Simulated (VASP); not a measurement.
# BeSn2S3 (P6/mmm) in VASP: a series of runs, part 2 of 2

VASP 6.6.1. The steps go on from the part before.

### 4 Single point, PBE

This run uses another cell than the first one, of 48.25 Å³/atom.

The input, INCAR:

```
SYSTEM = BeSn2S3
PREC = Accurate
ENCUT = 600
EDIFF = 1E-6
ISMEAR = 0
SIGMA = 0.15
LREAL = .False.
LASPH = .True.
NELM = 120
ALGO = Normal
ISIF = 2
LWAVE = .False.
LCHARG = .False.
GGA = PE
NBANDS = 33
GGA_COMPAT = .False.
```

The input, KPOINTS:

```
Automatic mesh
0
Gamma
  2 2 3
  0 0 0
```

The input, POSCAR:

```
BeSn2S3
1.0
    8.4562281370      0.0000000039      0.0000000000
   -4.2281140719      7.3233083848      0.0000000000
    0.0000000000      0.0000000000      4.6750596747
Be Sn S
1 2 3
Direct
    0.0000000000      0.0000000000      0.5000000000
    0.3333333333      0.6666666667      0.0000000000
    0.6666666667      0.3333333333      0.0000000000
    0.5000000000      0.0000000000      0.0000000000
    0.0000000000      0.5000000000      0.0000000000
    0.5000000000      0.5000000000      0.0000000000
```

Potentials or basis: VASP PAW PBE potentials, release 64 (Be, Sn_d, S).

Command:

```sh
> cat potpaw_PBE.64/Be/POTCAR potpaw_PBE.64/Sn_d/POTCAR potpaw_PBE.64/S/POTCAR > POTCAR
> mpirun -np 1 vasp_std > vasp.out
```

OUTCAR:

```text
SYSTEM = BeSn2S3
   PREC = Accurate
   ENCUT = 600
   EDIFF = 1E-6
   ISMEAR = 0
   LREAL = .False.
   LASPH = .True.
   NELM = 120
   ISIF = 2
   GGA = PE

 ion  position               nearest neighbor table
   1  0.000  0.000  0.500-
   2  0.333  0.667  0.000-   4 2.44   5 2.44   6 2.44
   3  0.667  0.333  0.000-   4 2.44   5 2.44   6 2.44
   4  0.500  0.000  0.000-   2 2.44   3 2.44
   5  0.000  0.500  0.000-   2 2.44   3 2.44
   6  0.500  0.500  0.000-   2 2.44   3 2.44

  LATTYP: Found a hexagonal cell.
 ALAT       =     8.4562281370
 C/A-ratio  =     0.5528540147

  Lattice vectors:

 A1 = (   8.4562281370,   0.0000000039,   0.0000000000)
 A2 = (  -4.2281140719,   7.3233083848,   0.0000000000)
 A3 = (   0.0000000000,   0.0000000000,   4.6750596747)

Analysis of symmetry for initial positions (statically):
=====================================================================
 Subroutine PRICEL returns:
 Original cell was already a primitive cell.

 Routine SETGRP: Setting up the symmetry group for a
 hexagonal supercell.

 Subroutine GETGRP returns: Found 24 space group operations
 (whereof 24 operations were pure point group operations)
 out of a pool of 24 trial point group operations.

The static configuration has the point symmetry D_6h.

Analysis of symmetry for dynamics (positions and initial velocities):
=====================================================================
 Subroutine PRICEL returns:
 Original cell was already a primitive cell.

 Routine SETGRP: Setting up the symmetry group for a
 hexagonal supercell.

 Subroutine GETGRP returns: Found 24 space group operations
 (whereof 24 operations were pure point group operations)
 out of a pool of 24 trial point group operations.

[... 104 lines left out ...]
   IALGO  =     38    algorithm
   IMIX   =      4    mixing-type and parameters
     AMIX     =   0.40;   BMIX     =  1.00
     AMIX_MAG =   1.60;   BMIX_MAG =  1.00
  volume/ion in A,a.u.               =      48.25       325.62
  Fermi-wavevector in a.u.,A,eV,Ry     =   0.899356  1.699536 11.004947  0.808841
  Thomas-Fermi vector in A             =   2.022179
   LORBIT       =      0    0 simple, 1 ext, 2 COOP (PROOUT), +10 PAW based schemes
   GGA     = PE    functional components
   LHFCALC =     F    Hartree Fock is set to
   AEXX    =    0.0000 exact exchange contribution
   IVDW    =     0    specifies the selected vdW correction
   LEPSILON=     F    determine dielectric tensor
   LRPA    =     F    only Hartree local field effects (RPA)
 non-spin polarized calculation
 Gauss-broadening in eV      SIGMA  =   0.15
  energy-cutoff  :      600.00
  volume of cell :      289.52
 maximum number of plane-waves:      9667
 NGX is ok and might be reduce to    70

 number of electron      48.0000003 magnetization

 Free energy of the ion-electron system (eV)
  ---------------------------------------------------
  ext. energy  EPLUGINS =         0.00000000
  ---------------------------------------------------
  free energy    TOTEN  =       -19.44646623 eV

  energy without entropy =      -19.41902283  energy(sigma->0) =      -19.43274453

 E-fermi :  -0.4689     XC(G=0):  -6.1314

 val. band max:       -0.6310051863   @ k =   0.5000   0.0000   0.3333
 cond. band min:      -0.3924213870   @ k =   0.0000   0.0000   0.3333
 fundamental gap:      0.2385837993
 Fermi energy:        -0.4689211718

 k-point     1 :       0.0000    0.0000    0.0000
  band No.  band energies     occupation
      1     -22.3233      2.00000
      2     -22.3110      2.00000
      3     -22.2208      2.00000
      4     -22.2208      2.00000
      5     -22.2196      2.00000
      6     -22.2196      2.00000
[... 133 lines left out ...]
     32       4.5487      0.00000
     33       5.3608      0.00000

------------------------ aborting loop because EDIFF is reached ----------------------------------------

  FORCE on cell =-STRESS in cart. coord.  units (eV):
  Direction    XX          YY          ZZ          XY          YZ          ZX
  --------------------------------------------------------------------------------------
  -------------------------------------------------------------------------------------
  Total        0.4728484      0.4728484      0.1813185     -0.0000000     -0.0000000      0.0000000
  in kB        2.6167445      2.6167445      1.0034172     -0.0000000     -0.0000000      0.0000000
  external PRESSURE =       2.0789688 kB  Pullay stress =       0.0000000 kB

 VOLUME and BASIS-vectors are now :
 -----------------------------------------------------------------------------
  energy-cutoff  :      600.00
  volume of cell :      289.52
      direct lattice vectors                 reciprocal lattice vectors
     8.456228137  0.000000004  0.000000000     0.118256034  0.068275153  0.000000000
    -4.228114072  7.323308385  0.000000000    -0.000000000  0.136550306  0.000000000
     0.000000000  0.000000000  4.675059675     0.000000000  0.000000000  0.213901013

 POSITION                                       TOTAL-FORCE (eV/Angst)
 -----------------------------------------------------------------------------------
      0.00000      0.00000      2.33753         0.000000      0.000000      0.000000
     -0.00000      4.88221      0.00000         0.000000      0.000000      0.000000
      4.22811      2.44110      0.00000        -0.000000      0.000000     -0.000000
      4.22811      0.00000      0.00000         0.000000      0.000000      0.000000
     -2.11406      3.66165      0.00000         0.000000      0.000000      0.000000
      2.11406      3.66165      0.00000         0.000000      0.000000      0.000000
 -----------------------------------------------------------------------------------
    total drift:                                0.000000     -0.000000     -0.000000

  FREE ENERGIE OF THE ION-ELECTRON SYSTEM (eV)
  ---------------------------------------------------
  free  energy   TOTEN  =       -19.4464662250 eV

  energy  without entropy=      -19.4190228313  energy(sigma->0) =      -19.43274453
```

stdout:

```text
POSCAR found type information on POSCAR BeSnS
 POSCAR found :  3 types and       6 ions
 scaLAPACK will be used
 LDA part: xc-table for (Slater+PW92), standard interpolation
 POSCAR, INCAR and KPOINTS ok, starting setup
 FFT: planning ... GRIDC
 FFT: planning ... GRID_SOFT
 FFT: planning ... GRID
 WAVECAR not read
 entering main loop
```

It took 59 s on 1 thread of Intel Xeon 8481C, shared host; peak memory 0.47 GiB.

What came out:

```yaml
Free_energy: -19.4465 eV
Pressure: 0.2 GPa
Band_gap_on_the_k_mesh: 0.24 eV (least direct gap 0.26 eV)
```

Levels at points of the mesh, in eV from the valence-band top:
```tsv
k point	band 20	band 21	band 22	band 23	band 24	band 25	band 26	band 27	band 28	band 29
(0.00, 0.00, 0.00)	-1.31	-0.95	-0.95	-0.78	-0.41	1.50	2.71	2.71	3.01	3.52
(0.50, 0.00, 0.00)	-1.37	-1.21	-0.97	-0.96	-0.23	0.82	2.32	3.03	3.12	3.33
```

Caveat: the k points lie up to 0.45 Å⁻¹ apart; semilocal functionals underestimate gaps, and a narrow one can read as zero; spin-orbit coupling is left out, which moves the levels of the heavy elements. A k mesh can miss the band edges.

### 5 Summary

```tsv
task	cell	k mesh	gap on the mesh (eV)	pressure (GPa)
relaxation of cell and atoms	relaxed from a = 6.359, b = 6.359, c = 3.659 Å, angles 90.0, 90.0, 120.0°, 6 atoms, atomic positions A	2 × 2 × 3	0.16	-0.4
single point	a = 5.669, b = 5.669, c = 4.735 Å, angles 90.0, 90.0, 120.0°, 6 atoms, atomic positions B	3 × 3 × 2	none	0.0
single point	a = 8.456, b = 8.456, c = 4.675 Å, angles 90.0, 90.0, 120.0°, 6 atoms, atomic positions C	2 × 2 × 3	0.24	0.2
```

Alike in all rows: level PBE; potentials or basis VASP PAW PBE potentials, release 64 (Be, Sn_d, S); no spin polarisation; cutoff (eV) 600; smearing gaussian 0.15 eV.

Caveats: all runs use coarse meshes; spin-orbit coupling is left out, which moves the levels of the heavy elements; semilocal functionals underestimate gaps, and a narrow one can read as zero (at least some runs); the volume moved by over 15 % at a fixed basis, so the end points are rough (at least some runs).

Total energies depend on the potentials used, so only differences within one code and one set of settings carry meaning.

The gap in the log of VASP goes by the Fermi energy; the results here count the filled bands.